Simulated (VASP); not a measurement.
# Si18CN24 (a cell with a defect) in VASP: notebook, part 2 of 2

VASP 6.6.1.

## (4) Single point, r2SCAN

POSCAR

```
Si18CN24
1.0
    7.6633883300      0.0000000000      0.0000000000
   -3.8316941700      6.6366889800      0.0000000000
    0.0000000000      0.0000000000      8.7784169900
Si N C
18 24 1
Direct
    0.2314345500      0.8266174500      0.2472404600
    0.4029897700      0.2324532200      0.0824303100
    0.8199455300      0.5898503600      0.0866648700
    0.1715183500      0.4059847400      0.2494730400
    0.5928900400      0.7696774200      0.2504157800
    0.7643230000      0.1737494700      0.0830535900
    0.2394209000      0.8270759600      0.5706361700
    0.4074064200      0.2362672700      0.4146991600
    0.8235942000      0.5950567800      0.4136159200
    0.1733077700      0.4056609200      0.5825293700
    0.5944901500      0.7708103700      0.5849229400
    0.7652427300      0.1745136000      0.4168700800
    0.2245933100      0.8203501100      0.9220536600
    0.4165295800      0.2512013800      0.7474018000
    0.8454349400      0.6324130300      0.7551998300
    0.1711133200      0.4065033900      0.9162791900
    0.5893482100      0.7689582400      0.9171481700
    0.7676787900      0.1824546600      0.7496513800
    0.3316261900      0.6669151300      0.2493783900
    0.6613499200      0.3309146300      0.0860503700
    0.9685688500      0.6711660700      0.2498241100
    0.2982774600      0.9720760400      0.0824880600
    0.6680314800      0.7010654100      0.0835501300
    0.3281361500      0.3015581500      0.2488940100
    0.0274536100      0.3279460100      0.0831233200
    0.6985239500      0.0303346300      0.2499962000
    0.3345368900      0.6681572800      0.5808002600
    0.6669577200      0.3360024000      0.4151161300
    0.9756399100      0.6628997400      0.5771619600
    0.3067124700      0.9753404900      0.4103476800
    0.6725596600      0.7049769400      0.4176095400
    0.3381875300      0.3111874900      0.5798273100
    0.0284903700      0.3301264900      0.4167199300
    0.6902900000      0.0317879000      0.5847527600
    0.3303095300      0.6679711500      0.9174141800
    0.6729516000      0.3456553000      0.7502482700
    0.9681243700      0.6568848100      0.9283516500
    0.2610151300      0.9623569900      0.7455938700
    0.6455344200      0.6835534400      0.7521212600
    0.3267008700      0.2999633800      0.9159127200
    0.0308743300      0.3325421800      0.7489757300
    0.6947056800      0.0312652600      0.9148993300
    0.0366911600     -0.0939604200      0.6864567700
```

INCAR.step1

```
PREC     = Accurate       # precision mode
ENCUT    = 520            # plane-wave cutoff, eV
ISMEAR   = -1             # smearing method
SIGMA    = 0.01           # smearing width, eV
LREAL    = Auto         
LASPH    = T              # aspherical terms in the spheres
NELM     = 80             # most SCF steps
NBANDS   = 125            # bands
GGA      = PE             # functional
ALGO     = Normal         # electronic algorithm
EDIFF    = 1E-4           # SCF threshold, eV
LWAVE    = T              # write WAVECAR
LCHARG   = F              # write CHGCAR
```

INCAR.step2

```
PREC     = Accurate       # precision mode
ENCUT    = 520            # plane-wave cutoff, eV
EDIFF    = 1E-6           # SCF threshold, eV
ISMEAR   = -1             # smearing method
SIGMA    = 0.01           # smearing width, eV
LREAL    = Auto         
LASPH    = T              # aspherical terms in the spheres
NELM     = 80             # most SCF steps
ALGO     = Normal         # electronic algorithm
ISIF     = 2              # what is computed and relaxed
LWAVE    = F              # write WAVECAR
LCHARG   = F              # write CHGCAR
METAGGA  = R2SCAN         # meta-GGA
LMIXTAU  = T            
NBANDS   = 125            # bands
ISTART   = 1
```

KPOINTS

```
Automatic mesh
0
Gamma
  1 1 1
  0.25 0.25 0.25
```

Potentials or basis: VASP PAW PBE potentials, release 64 (Si, N, C).

Launch:

```sh
$ cat potpaw_PBE.64/Si/POTCAR potpaw_PBE.64/N/POTCAR potpaw_PBE.64/C/POTCAR > POTCAR
$ cp INCAR.step1 INCAR
$ mpirun -np 1 vasp_std > vasp.out
$ cp INCAR.step2 INCAR
$ mpirun -np 1 vasp_std > vasp.out
```

OUTCAR:

```text
PREC = Accurate
   ENCUT = 520
   EDIFF = 1E-6
   ISMEAR = -1
   LREAL = Auto
   LASPH = T
   NELM = 80
   ISIF = 2
   METAGGA = R2SCAN
   ISTART = 1

 ion  position               nearest neighbor table
   1  0.231  0.827  0.247-  30 1.74  22 1.74  19 1.74  21 1.75   7 2.84  13 2.86   5 3.01   4 3.02
                             2 3.07   3 3.08   9 3.08   8 3.10
   2  0.403  0.232  0.082-  20 1.73  22 1.74  24 1.75  40 1.75   8 2.92  14 2.94   3 2.99   6 3.02
[... 997 lines left out ...]
  -------------------------------------------------------------------------------------
  Total       -8.0939020    -18.4247221     -7.6725874     -1.5922583     -1.5471856     -1.9270744
  in kB      -29.0455776    -66.1185045    -27.5336586     -5.7139389     -5.5521922     -6.9154517
  external PRESSURE =     -40.8992469 kB  Pullay stress =       0.0000000 kB

 VOLUME and BASIS-vectors are now :
 -----------------------------------------------------------------------------
  energy-cutoff  :      520.00
  volume of cell :      446.47
      direct lattice vectors                 reciprocal lattice vectors
     7.663388330  0.000000000  0.000000000     0.130490582  0.075338772  0.000000000
    -3.831694170  6.636688980  0.000000000     0.000000000  0.150677545  0.000000000
     0.000000000  0.000000000  8.778416990     0.000000000  0.000000000  0.113915755

 POSITION                                       TOTAL-FORCE (eV/Angst)
 -----------------------------------------------------------------------------------
     -1.39377      5.48600      2.17038        -0.142294     -0.113703      0.031122
      2.19758      1.54272      0.72361        -0.009151      0.058000      0.011962
      4.02343      3.91465      0.76078         0.035212     -0.014441     -0.044367
     -0.24120      2.69439      2.18998         0.023415     -0.003428      0.003116
      1.59438      5.10811      2.19825         0.022387     -0.029096      0.013257
      5.19155      1.15312      0.72908         0.123373      0.145479      0.008771
[... 35 lines left out ...]
      5.20400      0.20750      8.03137        -0.020385      0.121972      0.026144
     -3.19049      6.01310      6.02600        -0.095562     -0.096250      0.036442
 -----------------------------------------------------------------------------------
    total drift:                               -0.014170      0.003487     -0.009604

  FREE ENERGIE OF THE ION-ELECTRON SYSTEM (eV)
  ---------------------------------------------------
  free  energy   TOTEN  =      -434.9373778408 eV

  energy  without entropy=     -434.9373778408  energy(sigma->0) =     -434.93737784
```

OSZICAR.step1:

```text
N       E                     dE             d eps       ncg     rms          rms(c)
DAV:   1     0.951761053053E+03    0.95176E+03   -0.97901E+04  1516   0.146E+03
DAV:   2    -0.303977341861E+03   -0.12557E+04   -0.12090E+04  1842   0.306E+02
DAV:   3    -0.391968632984E+03   -0.87991E+02   -0.87364E+02  1784   0.850E+01
DAV:   4    -0.394008462362E+03   -0.20398E+01   -0.20322E+01  1904   0.131E+01
DAV:   5    -0.394057010830E+03   -0.48548E-01   -0.48466E-01  1824   0.200E+00    0.499E+01
DAV:   6    -0.346093063181E+03    0.47964E+02   -0.19290E+02  1776   0.334E+01    0.219E+01
DAV:   7    -0.345877211995E+03    0.21585E+00   -0.98673E+00  1920   0.825E+00    0.108E+01
DAV:   8    -0.345725271972E+03    0.15194E+00   -0.72292E-01  1760   0.278E+00    0.378E+00
DAV:   9    -0.345725173258E+03    0.98714E-04   -0.17109E-01  1776   0.140E+00    0.670E-01
DAV:  10    -0.345727477088E+03   -0.23038E-02   -0.37390E-02  1888   0.645E-01    0.431E-01
DAV:  11    -0.345729522801E+03   -0.20457E-02   -0.87592E-03  1792   0.343E-01    0.230E-01
DAV:  12    -0.345730518976E+03   -0.99617E-03   -0.14261E-03  1760   0.125E-01    0.742E-02
DAV:  13    -0.345730701251E+03   -0.18228E-03   -0.25339E-04  1312   0.592E-02    0.254E-02
DAV:  14    -0.345730736770E+03   -0.35519E-04   -0.85698E-05  1088   0.298E-02
   1 F= -.34573074E+03 E0= -.34573074E+03  d E =-.472471E-13
```

Wall time 20 min (1 thread of Intel Xeon 6975P-C (Granite Rapids), shared host); peak memory 0.72 GiB.

Results:

```
Free energy            : -434.9374 eV
Pressure               : -4.1 GPa
Largest force          : 0.328 eV/Å
Band gap on the k mesh : 2.56 eV
```

Forces on the atoms (eV/Å):
```
Si  -0.142 -0.114  0.031
Si  -0.009  0.058  0.012
Si   0.035 -0.014 -0.044
Si   0.023 -0.003  0.003
Si   0.022 -0.029  0.013
Si   0.123  0.145  0.009
Si  -0.162 -0.199 -0.032
Si  -0.013  0.062 -0.019
Si   0.042 -0.012  0.062
Si   0.015  0.029  0.012
Si  -0.025 -0.105  0.020
Si   0.129  0.152  0.000
Si  -0.119 -0.186  0.054
Si  -0.071  0.094 -0.008
Si  -0.051 -0.007  0.010
Si  -0.007  0.003 -0.035
Si   0.011 -0.090 -0.042
Si   0.153  0.133 -0.020
N   -0.031  0.000  0.000
N    0.009  0.012 -0.005
N    0.039  0.049  0.011
N    0.037 -0.171 -0.019
N   -0.082  0.023  0.015
N    0.076 -0.029 -0.008
N   -0.064 -0.048  0.003
N   -0.042  0.118  0.004
N   -0.054  0.040 -0.013
N    0.020  0.021  0.006
N    0.069  0.160 -0.121
N    0.037 -0.168  0.013
N   -0.072  0.021 -0.001
N    0.054 -0.050  0.029
N   -0.061 -0.075 -0.015
N   -0.005  0.153 -0.010
N   -0.069  0.014  0.024
N   -0.029 -0.177  0.044
N    0.014  0.152 -0.037
N    0.311 -0.099 -0.031
N   -0.038  0.183 -0.007
N    0.092 -0.015 -0.014
N   -0.055 -0.057  0.041
N   -0.020  0.122  0.026
C   -0.096 -0.096  0.036
```

Stress tensor (GPa, compression positive):
```
-2.90 -0.57 -0.69
-0.57 -6.61 -0.56
-0.69 -0.56 -2.75
```

Caveat: the PAW data sets were made with another functional, which shifts forces and pressure a little.

## (5) Summary

| level | cell | gap on the mesh (eV) | pressure (GPa) | largest force (eV/Å) |
| --- | --- | --- | --- | --- |
| PBE | as given, atomic positions A | 2.08 | 1.2 | 0.48 |
| PBE | as given, atomic positions B | 2.14 | 1.4 | 0.15 |
| r2SCAN | as given, atomic positions C | 2.56 | -4.1 | 0.33 |

Alike in all rows: task single point; potentials or basis VASP PAW PBE potentials, release 64 (Si, N, C); no spin polarisation; k mesh 1 × 1 × 1, shifted; cutoff (eV) 520; smearing fermi-dirac 0.01 eV.

The pressure there spans -4.1 GPa (r2SCAN) to 1.4 GPa (PBE); a positive pressure means that this level wants a larger cell, a negative one a smaller.

Caveats: the PAW data sets were made with another functional, which shifts forces and pressure a little (at least some runs).

Absolute energies hang on the potentials; compare differences alone.
